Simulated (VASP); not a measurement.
# Cr (Im-3m) in VASP: further runs

Runs on Cr. Level: r2SCAN. Tasks: single point.

All numbers are computed with VASP 6.6.1; they aren't measurements. Logs are shortened: lines on timing, memory, paths and dates and some standing lists are left out, and cuts for length are marked.

**1. The cell of the first run**

The structure is cubic, space group Im-3m (No. 229). The conventional cell has a = 2.830 Å, b = 2.830 Å, c = 2.830 Å, α = 90.00°, β = 90.00°, γ = 90.00°. Cr (site symmetry m-3m) has 14 Cr at 2.45 to 2.83 Å within 3.2 Å.

**2. Single point, r2SCAN**

File POSCAR:

```
Cr
1.0
   -1.4149597590      1.4149597590      1.4149597590
    1.4149597590     -1.4149597590      1.4149597590
    1.4149597590      1.4149597590     -1.4149597590
Cr
1
Direct
    0.0000000000      0.0000000000      0.0000000000
```

File INCAR.step1:

```
SYSTEM = Cr
ALGO = Normal ; EDIFF = 1E-5
ENCUT = 550 ; GGA = PE
GGA_COMPAT = .False. ; ISMEAR = -1
LASPH = .True. ; LCHARG = .False.
LREAL = .False. ; LWAVE = .True.
NBANDS = 12 ; NELM = 120
PREC = Accurate ; SIGMA = 0.03
```

File INCAR.step2:

```
SYSTEM = Cr
ALGO = Normal ; EDIFF = 1E-6
ENCUT = 550 ; GGA_COMPAT = .False.
ISIF = 2 ; ISMEAR = -1
ISTART = 1 ; LASPH = .True.
LCHARG = .False. ; LMIXTAU = .True.
LREAL = .False. ; LWAVE = .False.
METAGGA = R2SCAN ; NBANDS = 12
NELM = 120 ; PREC = Accurate
SIGMA = 0.03
```

File KPOINTS:

```
k-points
0
Gamma
  15 15 15
  0 0 0
```

Potentials or basis: VASP PAW PBE potentials, release 64 (Cr_pv).

Started as:

```sh
> cat potpaw_PBE.64/Cr_pv/POTCAR > POTCAR
> cp INCAR.step1 INCAR
> mpirun -np 1 vasp_std > vasp.out
> cp INCAR.step2 INCAR
> mpirun -np 1 vasp_std > vasp.out
```

OUTCAR:

```text
SYSTEM = Cr
   EDIFF = 1E-6
   ENCUT = 550
   ISIF = 2
   ISMEAR = -1
   ISTART = 1
   LASPH = .True.
   LREAL = .False.
   METAGGA = R2SCAN
   NELM = 120
   PREC = Accurate

 ion  position               nearest neighbor table
   1  0.000  0.000  0.000-

  LATTYP: Found a body centered cubic cell.
 ALAT       =     2.8299195180

  Lattice vectors:

 A1 = (  -1.4149597590,   1.4149597590,   1.4149597590)
 A2 = (   1.4149597590,  -1.4149597590,   1.4149597590)
 A3 = (   1.4149597590,   1.4149597590,  -1.4149597590)

Analysis of symmetry for initial positions (statically):
=====================================================================
 Subroutine PRICEL returns:
 Original cell was already a primitive cell.

 Routine SETGRP: Setting up the symmetry group for a
 body centered cubic supercell.

 Subroutine GETGRP returns: Found 48 space group operations
 (whereof 48 operations were pure point group operations)
 out of a pool of 48 trial point group operations.

The static configuration has the point symmetry O_h .

Analysis of symmetry for dynamics (positions and initial velocities):
=====================================================================
 Subroutine PRICEL returns:
 Original cell was already a primitive cell.

 Routine SETGRP: Setting up the symmetry group for a
 body centered cubic supercell.

 Subroutine GETGRP returns: Found 48 space group operations
 (whereof 48 operations were pure point group operations)
 out of a pool of 48 trial point group operations.

The dynamic configuration has the point symmetry O_h .

 Subroutine INISYM returns: Found 48 space group operations
 (whereof 48 operations are pure point group operations),
 and found     1 'primitive' translations

----------------------------------------------------------------------------------------

                                     Primitive cell

  volume of cell :      11.3316

  direct lattice vectors                    reciprocal lattice vectors
    -1.414959759  1.414959759  1.414959759     0.000000000  0.353366940  0.353366940
     1.414959759 -1.414959759  1.414959759     0.353366940  0.000000000  0.353366940
     1.414959759  1.414959759 -1.414959759     0.353366940  0.353366940  0.000000000

  length of vectors
     2.450782193  2.450782193  2.450782193     0.499736319  0.499736319  0.499736319

  position of ions in fractional coordinates (direct lattice)
     0.000000000  0.000000000  0.000000000

  ion indices of the primitive-cell ions
   primitive index   ion index
                 1           1

----------------------------------------------------------------------------------------

 KPOINTS: k-points

Automatic generation of k-mesh.
 Grid dimensions read from file:
 generate k-points for:   15   15   15

 Generating k-lattice:

  Cartesian coordinates                     Fractional coordinates (reciprocal lattice)
     0.000000000  0.023557796  0.023557796     0.066666667  0.000000000  0.000000000
     0.023557796  0.000000000  0.023557796     0.000000000  0.066666667  0.000000000
     0.023557796  0.023557796  0.000000000     0.000000000  0.000000000  0.066666667

  Length of vectors
     0.033315755  0.033315755  0.033315755

  Shift w.r.t. Gamma in fractional coordinates (k-lattice)
     0.000000000  0.000000000  0.000000000

 Subroutine IBZKPT returns following result:
 ===========================================

 Found    120 irreducible k-points:

 Following reciprocal coordinates:
            Coordinates               Weight
  0.000000  0.000000  0.000000      1.000000
  0.066667  0.000000  0.000000     12.000000
  0.133333  0.000000  0.000000     12.000000
  0.200000  0.000000  0.000000     12.000000
  0.266667  0.000000  0.000000     12.000000
  0.333333  0.000000  0.000000     12.000000
[... 16 lines left out ...]
  0.333333  0.200000 -0.000000     48.000000
  0.400000  0.200000  0.000000     24.000000
 [... further k-points ...]
   k-points           NKPTS =    120   k-points in BZ     NKDIM =    120   number of bands    NBANDS=     12
   number of dos      NEDOS =    301   number of ions     NIONS =      1
   total plane-waves  NPLWV =   8000
   dimension x,y,z NGX =    20 NGY =   20 NGZ =   20
   dimension x,y,z NGXF=    40 NGYF=   40 NGZF=   40
   ions per type =               1
   NGX,Y,Z   is equivalent  to a cutoff of  13.57, 13.57, 13.57 a.u.
   NGXF,Y,Z  is equivalent  to a cutoff of  27.13, 27.13, 27.13 a.u.
 SYSTEM =  Cr
   PREC   = accura    normal or accurate (medium, high low for compatibility)
   ISTART =      1    job   : 0-new  1-cont  2-samecut
   ICHARG =      0    charge: 1-file 2-atom 10-const
   ISPIN  =      1    spin polarized calculation?
   LNONCOLLINEAR =      F non collinear calculations
   LSORBIT =      F    spin-orbit coupling
   LASPH  =      T    aspherical Exc in radial PAW
   ENCUT  =  550.0 eV  40.42 Ry    6.36 a.u.   4.69  4.69  4.69*2*pi/ulx,y,z
   NELM   =    120;   NELMIN=  2; NELMDL=  0     # of ELM steps
   EDIFF  = 0.1E-05   stopping-criterion for ELM
   LREAL  =      F    real-space projection
   EDIFFG = 0.1E-04   stopping-criterion for IOM
   NSW    =      0    number of steps for IOM
   IBRION =     -1    ionic relax: 0-MD 1-quasi-New 2-CG
   NFREE  =      0    steps in history (QN), initial steepest desc. (CG)
   ISIF   =      2    stress and relaxation
   ISYM   =      2    0-nonsym 1-usesym 2-fastsym
   POTIM  = 0.5000    time-step for ionic-motion
   TEBEG  =    0.0;   TEEND  =   0.0 temperature during run
   PSTRESS=    0.0 pullay stress
   NELECT =      12.0000    total number of electrons
   NUPDOWN=      -1.0000    fix difference up-down
   EMIN   =  10.00;   EMAX   =-10.00  energy-range for DOS
   EFERMI =   0.00;   METHOD = LEGACY
   ISMEAR =    -1;   SIGMA  =   0.03  broadening in eV -4-tet -1-fermi 0-gaus
   EFERMI_NEDOS =   21; number of points for ismear=-14 and -15
   IALGO  =     38    algorithm
   IMIX   =      4    mixing-type and parameters
     AMIX     =   0.40;   BMIX     =  1.00
     AMIX_MAG =   1.60;   BMIX_MAG =  1.00
  volume/ion in A,a.u.               =      11.33        76.47
  Fermi-wavevector in a.u.,A,eV,Ry     =   1.668673  3.153334 37.884995  2.784469
  Thomas-Fermi vector in A             =   2.754479
   LORBIT       =      0    0 simple, 1 ext, 2 COOP (PROOUT), +10 PAW based schemes
   METAGGA = R2SCAN    functional components
   LHFCALC =     F    Hartree Fock is set to
   AEXX    =    0.0000 exact exchange contribution
   IVDW    =     0    specifies the selected vdW correction
   LEPSILON=     F    determine dielectric tensor
   LRPA    =     F    only Hartree local field effects (RPA)
 non-spin polarized calculation
  energy-cutoff  :      550.00
  volume of cell :       11.33
 maximum number of plane-waves:       350
   NGX =  9   NGY =  9   NGZ =  9

 number of electron      12.0000002 magnetization

 Free energy of the ion-electron system (eV)
  ---------------------------------------------------
  ext. energy  EPLUGINS =         0.00000000
  ---------------------------------------------------
  free energy    TOTEN  =       -14.80085523 eV

  energy without entropy =      -14.79770845  energy(sigma->0) =      -14.79928184

 E-fermi :  11.1650     XC(G=0): -15.1125

 val. band max:       11.1463880043   @ k =  -0.2000   0.2000   0.1333
 cond. band min:      11.1720226531   @ k =   0.0667   0.0667   0.0667
 fundamental gap:      0.0256346489
 Fermi energy:        11.1650338251

 k-point     1 :       0.0000    0.0000    0.0000
  band No.  band energies     occupation
      1     -33.1187      2.00000
      2     -33.1187      2.00000
      3     -33.1187      2.00000
      4       2.7024      2.00000
      5      10.2022      2.00000
      6      10.2022      2.00000
      7      10.2022      2.00000
      8      12.6281      0.00000
      9      12.6281      0.00000
     10      14.4039      0.00000
     11      34.4424      0.00000
     12      34.4424      0.00000

 k-point     2 :       0.0667    0.0000    0.0000
  band No.  band energies     occupation
      1     -33.1649      2.00000
      2     -33.1327      2.00000
      3     -33.1190      2.00000
      4       2.9098      2.00000
      5      10.1205      2.00000
      6      10.1871      2.00000
      7      10.3422      2.00000
      8      12.5355      0.00000
      9      12.6331      0.00000
     10      14.4034      0.00000
     11      33.9693      0.00000
     12      34.3846      0.00000

 k-point     3 :       0.1333    0.0000    0.0000
  band No.  band energies     occupation
      1     -33.2943      2.00000
      2     -33.1720      2.00000
      3     -33.1199      2.00000
      4       3.5062      2.00000
      5       9.8949      2.00000
      6      10.1143      2.00000
      7      10.7488      2.00000
      8      12.3385      0.00000
      9      12.6522      0.00000
     10      14.4022      0.00000
     11      32.6462      0.00000
     12      34.0139      0.00000

 k-point     4 :       0.2000    0.0000    0.0000
  band No.  band energies     occupation
      1     -33.4819      2.00000
      2     -33.2295      2.00000
      3     -33.1212      2.00000
      4       4.4025      2.00000
      5       9.5764      2.00000
      6       9.9581      2.00000
      7      11.3805      0.00152
      8      12.2107      0.00000
      9      12.6936      0.00000
     10      14.4000      0.00000
     11      30.6420      0.00000
     12      33.0800      0.00000

 k-point     5 :       0.2667    0.0000    0.0000
  band No.  band energies     occupation
      1     -33.6932      2.00000
      2     -33.2951      2.00000
      3     -33.1227      2.00000
      4       5.4000      2.00000
      5       9.2286      2.00000
      6       9.8650      2.00000
      7      12.1635      0.00000
      8      12.2391      0.00000
      9      12.7615      0.00000
     10      14.3958      0.00000
     11      28.2080      0.00000
     12      31.8069      0.00000
[... 228 lines left out ...]
      1     -33.8538      2.00000
      2     -33.3889      2.00000
      3     -33.1976      2.00000
      4       6.7476      2.00000
      5       8.9403      2.00000
      6       9.2943      2.00000
      7      12.0827      0.00000
      8      12.9882      0.00000
      9      13.8677      0.00000
     10      14.4334      0.00000
     11      27.0031      0.00000
     12      27.9563      0.00000

 k-point    22 :       0.2667    0.2000    0.0000
  band No.  band energies     occupation
      1     -33.9417      2.00000
      2     -33.4805      2.00000
      3     -33.2110      2.00000
      4       7.2873      2.00000
      5       8.7258      2.00000
      6       9.4421      2.00000
      7      12.2389      0.00000
      8      13.0635      0.00000
      9      14.3273      0.00000
     10      15.1975      0.00000
     11      24.8319      0.00000
     12      26.7275      0.00000

 k-point    23 :       0.3333    0.2000   -0.0000
  band No.  band energies     occupation
      1     -33.9928      2.00000
      2     -33.5530      2.00000
      3     -33.2175      2.00000
      4       7.3902      2.00000
      5       8.6542      2.00000
      6       9.7814      2.00000
      7      12.4154      0.00000
      8      13.1204      0.00000
      9      14.3347      0.00000
     10      16.4553      0.00000
     11      22.6797      0.00000
     12      26.0829      0.00000

 k-point    24 :       0.4000    0.2000    0.0000
  band No.  band energies     occupation
      1     -34.0091      2.00000
      2     -33.5807      2.00000
      3     -33.2195      2.00000
      4       7.3754      2.00000
      5       8.6377      2.00000
      6       9.9506      2.00000
      7      12.4853      0.00000
      8      13.1585      0.00000
      9      14.3300      0.00000
     10      17.1665      0.00000
     11      21.6380      0.00000
     12      25.8586      0.00000

 [... further k-points ...]

------------------------ aborting loop because EDIFF is reached ----------------------------------------

  FORCE on cell =-STRESS in cart. coord.  units (eV):
  Direction    XX          YY          ZZ          XY          YZ          ZX
  --------------------------------------------------------------------------------------
  -------------------------------------------------------------------------------------
  Total        0.0423747      0.0423747      0.0423747     -0.0000000      0.0000000      0.0000000
  in kB        5.9913580      5.9913580      5.9913580     -0.0000000      0.0000000      0.0000000
  external PRESSURE =       5.9913580 kB  Pullay stress =       0.0000000 kB

 VOLUME and BASIS-vectors are now :
 -----------------------------------------------------------------------------
  energy-cutoff  :      550.00
  volume of cell :       11.33
      direct lattice vectors                 reciprocal lattice vectors
    -1.414959759  1.414959759  1.414959759     0.000000000  0.353366940  0.353366940
     1.414959759 -1.414959759  1.414959759     0.353366940  0.000000000  0.353366940
     1.414959759  1.414959759 -1.414959759     0.353366940  0.353366940  0.000000000

 POSITION                                       TOTAL-FORCE (eV/Angst)
 -----------------------------------------------------------------------------------
      0.00000      0.00000      0.00000         0.000000     -0.000000     -0.000000
 -----------------------------------------------------------------------------------
    total drift:                                0.000000     -0.000000      0.000000

  FREE ENERGIE OF THE ION-ELECTRON SYSTEM (eV)
  ---------------------------------------------------
  free  energy   TOTEN  =       -14.8008552301 eV

  energy  without entropy=      -14.7977084550  energy(sigma->0) =      -14.79928184
```

It took 2.6 min on 1 thread of Intel Xeon 8259CL, shared host; peak memory 0.11 GiB.

What came out:

```
Free energy            : -14.8009 eV
Pressure               : 0.6 GPa
Band gap on the k mesh : zero (bands 6 and 7 overlap by 3.41 eV)
```

Levels at points of the mesh, in eV from the Fermi level:
| k point | band 3 | band 4 | band 5 | band 6 | band 7 | band 8 | band 9 | band 10 |
| --- | --- | --- | --- | --- | --- | --- | --- | --- |
| (0.00, 0.00, 0.00) | -44.28 | -8.46 | -0.96 | -0.96 | -0.96 | 1.46 | 1.46 | 3.24 |

Caveat: the PAW data sets were made with another functional, which shifts forces and pressure a little; the run has no spin polarisation. Spin polarisation is off, so any magnetic state and its effect on volume and gap are missing.

**3. Single point, r2SCAN**

POSCAR is that of step 2.

File INCAR.step1:

```
SYSTEM = Cr
ALGO = Normal ; EDIFF = 1E-5
ENCUT = 550 ; GGA = PE
GGA_COMPAT = .FALSE. ; ISMEAR = -1
LASPH = .TRUE. ; LCHARG = .FALSE.
LREAL = .FALSE. ; LWAVE = .TRUE.
NBANDS = 12 ; NELM = 120
PREC = Accurate ; SIGMA = 0.2
```

File INCAR.step2:

```
SYSTEM = Cr
ALGO = Normal ; EDIFF = 1E-6
ENCUT = 550 ; GGA_COMPAT = .FALSE.
ISIF = 2 ; ISMEAR = -1
ISTART = 1 ; LASPH = .TRUE.
LCHARG = .FALSE. ; LMIXTAU = .TRUE.
LREAL = .FALSE. ; LWAVE = .FALSE.
METAGGA = R2SCAN ; NBANDS = 12
NELM = 120 ; PREC = Accurate
SIGMA = 0.2
```

File KPOINTS:

```
k-points
0
G
  15 15 15
  0 0 0
```

Potentials or basis: VASP PAW PBE potentials, release 64 (Cr_pv).

Started as:

```sh
> cat potpaw_PBE.64/Cr_pv/POTCAR > POTCAR
> cp INCAR.step1 INCAR
> mpirun -np 1 vasp_std > vasp.out
> cp INCAR.step2 INCAR
> mpirun -np 1 vasp_std > vasp.out
```

It took 2.7 min on 1 thread of Intel Xeon 8259CL, shared host; peak memory 0.11 GiB.

Results (log left out):

```yaml
Free_energy: -14.8492 eV
Pressure: 1.1 GPa
Band_gap_on_the_k_mesh: zero (bands 6 and 7 overlap by 3.42 eV)
```

Levels at points of the mesh, in eV from the Fermi level:
```
           k point  band 3  band 4  band 5  band 6  band 7  band 8  band 9  band 10
(0.00, 0.00, 0.00)  -44.25   -8.45   -0.93   -0.93   -0.93    1.49    1.49     3.28
```

Caveat: the PAW data sets were made with another functional, which shifts forces and pressure a little; the run has no spin polarisation. Spin polarisation is off, so any magnetic state and its effect on volume and gap are missing.

The gap in the log of VASP goes by the Fermi energy; the results here count the filled bands.